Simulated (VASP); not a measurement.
# LiNbO3: single point with LDA

Crystal: LiNbO3.

```xyz
10
Lattice="2.5266 1.4854 4.5941 -2.6190 1.4854 4.6455 -0.0462 -2.9709 4.6198" Properties=species:S:1:pos:R:3 pbc="T T T"
Li   -0.0494    0.0000    4.9438
Li   -0.0892    0.0000    8.9155
Nb   -0.0200    0.0000    1.9974
Nb   -0.1186    0.0000   11.8620
O    -1.0996    1.5992    8.0331
O    -0.9555   -1.6824    8.0316
O     1.8144    0.0832    8.0039
O     0.9610   -1.5992    5.8263
O     0.8169    1.6824    5.8277
O    -1.9530   -0.0832    5.8554
```

This cell differs from its parent crystal: strain -0.0200 x Voigt [0, 0, 0, 0, 1, 0].

* Program: VASP 6.6.1
* Task: single point
* Functional: LDA
* Potentials or basis: VASP PAW LDA potentials, release 64 (Li_sv, Nb_sv, O)
* Cutoff: 520 eV
* k mesh: 6 × 6 × 6
* Occupations: gaussian, width 0.05 eV
* Spin: no spin polarisation
* Dipole correction: no
* Further INCAR settings: ALGO = Normal; EDIFF = 1e-06; NBANDS = 45

```
Largest force          : 0.391 eV/Å
Band gap on the k mesh : 3.88 eV (least direct gap 3.90 eV)
```

Forces on the atoms (eV/Å):
```
Li  -0.026 -0.005 -0.003
Li   0.026  0.005  0.003
Nb   0.253 -0.153  0.028
Nb  -0.253  0.153 -0.028
O    0.170  0.054  0.082
O    0.360 -0.039  0.147
O    0.099 -0.051 -0.122
O   -0.170 -0.054 -0.082
O   -0.360  0.039 -0.147
O   -0.099  0.051  0.122
```

Levels at points of the mesh, in eV from the valence-band top:
```
           k point  band 30  band 31  band 32  band 33  band 34  band 35  band 36  band 37  band 38  band 39
(0.00, 0.00, 0.00)    -0.53    -0.49    -0.36    -0.24    -0.24     4.36     4.73     4.82     4.89     5.16
(0.50, 0.00, 0.00)    -0.73    -0.37    -0.27    -0.21    -0.15     3.98     3.98     4.71     4.98     5.42
(0.00, 0.50, 0.00)    -0.64    -0.43    -0.29    -0.20    -0.14     3.99     4.00     4.78     4.93     5.43
(0.50, 0.50, 0.00)    -0.83    -0.41    -0.33    -0.27    -0.09     3.89     4.51     4.75     4.96     5.40
(0.00, 0.00, 0.50)    -0.65    -0.45    -0.31    -0.16    -0.14     3.89     4.10     4.77     4.96     5.38
(0.50, 0.00, 0.50)    -0.84    -0.45    -0.36    -0.23    -0.07     3.97     4.40     4.76     4.93     5.38
(0.00, 0.50, 0.50)    -0.86    -0.40    -0.35    -0.25    -0.11     3.98     4.44     4.72     4.92     5.41
(0.50, 0.50, 0.50)    -0.47    -0.40    -0.38    -0.38    -0.32     4.33     4.85     4.91     5.11     5.17
```

It took 12 min on 1 thread of Intel(R) Xeon(R) Platinum 8375C CPU @ 2.90GHz (Ice Lake), with other jobs on the host, peak memory 0.5 GiB.

Caveat: the cell differs from its parent crystal (strain -0.0200 x Voigt [0, 0, 0, 0, 1, 0]). A k mesh can miss the band edges.
